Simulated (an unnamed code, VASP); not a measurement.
# One calculation of Ca, two programs

```
Ca
1.0
     0.00000    2.76271   -2.76271
    -2.76271    0.00000    2.76271
     5.52541    5.52541    5.52541
Ca
3
Direct
  0.00000 0.00000 0.00000
  0.33333 0.66667 0.33333
  0.66667 0.33333 0.66667
```

Alike in both runs: task single point; functional PBE; k mesh 11 × 11 × 4; occupations fermi-dirac, width 0.1 eV; no spin polarisation.

|  | VASP | unnamed code |
| --- | --- | --- |
| version | VASP 6.6.1 | unnamed code |
| potentials or method | VASP PAW PBE potentials, release 64 (Ca_sv) | PAW with the unnamed code's default frozen-core files, scalar-relativistic |
| plane-wave cutoff (eV) | 520 | 420 |
| valence electrons in the cell | 30 | 30 |

```csv
,VASP,unnamed code,unnamed code less VASP
pressure (GPa),0.0,0.0,-0.01
```

With one functional, cell and mesh, what is left measures potentials, basis and numerics.

How long it took:

- unnamed code: 2.9 s of wall time on 2 threads of an Intel Xeon Platinum 8375C (Ice Lake), started by `dft run input.yaml --threads 2 --pin off --max-ram 5120MiB --backend cpu --events-out ev --progress --plain --runs-dir out`.

Each time is that of a single run on a host shared with other jobs, which can slow it. A time includes anything else that the run computed. The unnamed code was a development build.
